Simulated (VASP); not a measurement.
The system is Sc2AsSe.

```
Sc As Se
1.0
     4.09143    0.00000    0.00000
     0.00000    4.09143    0.00000
     0.00000    0.00000    5.86652
Sc As Se
2 1 1
Cartesian
  0.0000 2.0457 1.4444
  2.0457 0.0000 4.4221
  2.0457 2.0457 2.9333
  0.0000 0.0000 0.0000
```

The cell was generated, and may not be a known phase.

```yaml
Program: VASP 6.6.1
Task: relaxation of cell and atoms
Functional: PBE
Potentials_or_basis: VASP PAW PBE potentials, release 64 (Sc_sv, As, Se)
Cutoff: 600 eV
k_mesh: 4 × 4 × 4
Occupations: gaussian, width 0.1 eV
Spin: no spin polarisation
```

At the start: pressure 9.9 GPa; volume 24.55 Å³/atom.

Where does the relaxation end?

Over 5 steps the energy falls by 109.2 meV/atom and the volume is 28.06 Å³/atom (+14.3 %); space group P-4m2 (No. 115, to 0.1 Å) before and after.

The path:
| step | energy change (eV) | largest force (eV/Å) | pressure (GPa) | volume (Å³) |
| --- | --- | --- | --- | --- |
| 1 | 0.0000 | 0.6421 | 9.93 | 98.20 |
| 2 | -0.3134 | 0.3145 | -3.68 | 121.45 |
| 3 | -0.4159 | 0.3857 | -0.17 | 112.78 |
| 4 | -0.4281 | 0.2483 | -0.08 | 112.61 |
| 5 | -0.4367 | 0.0305 | 0.17 | 112.26 |

Final structure:
```cif
data_structure
_symmetry_space_group_name_H-M 'P 1'
_symmetry_Int_Tables_number 1
_cell_length_a 4.3012
_cell_length_b 4.3012
_cell_length_c 6.0679
_cell_angle_alpha 90.000
_cell_angle_beta 90.000
_cell_angle_gamma 90.000
_cell_volume 112.26
loop_
_atom_site_label
_atom_site_type_symbol
_atom_site_fract_x
_atom_site_fract_y
_atom_site_fract_z
_atom_site_occupancy
Sc1 Sc 0.00000 0.50000 0.25850 1
Sc2 Sc 0.50000 0.00000 0.74150 1
As1 As 0.50000 0.50000 0.50000 1
Se1 Se 0.00000 0.00000 0.00000 1
```

Caveat: the k points lie up to 0.37 Å⁻¹ apart in the final cell, too coarse for converged energies and pressures of a metal; an odd number of electrons without spin polarisation forces a metal; a magnetic or distorted state may lie lower.

Time and hardware: the PBE cell relaxation behind this (4 atoms in its input) took 3 min of wall time on one MPI rank of Intel Xeon 8481C. Launch command: `mpirun -np 1 vasp_std > vasp.out`. The host was shared with other jobs.
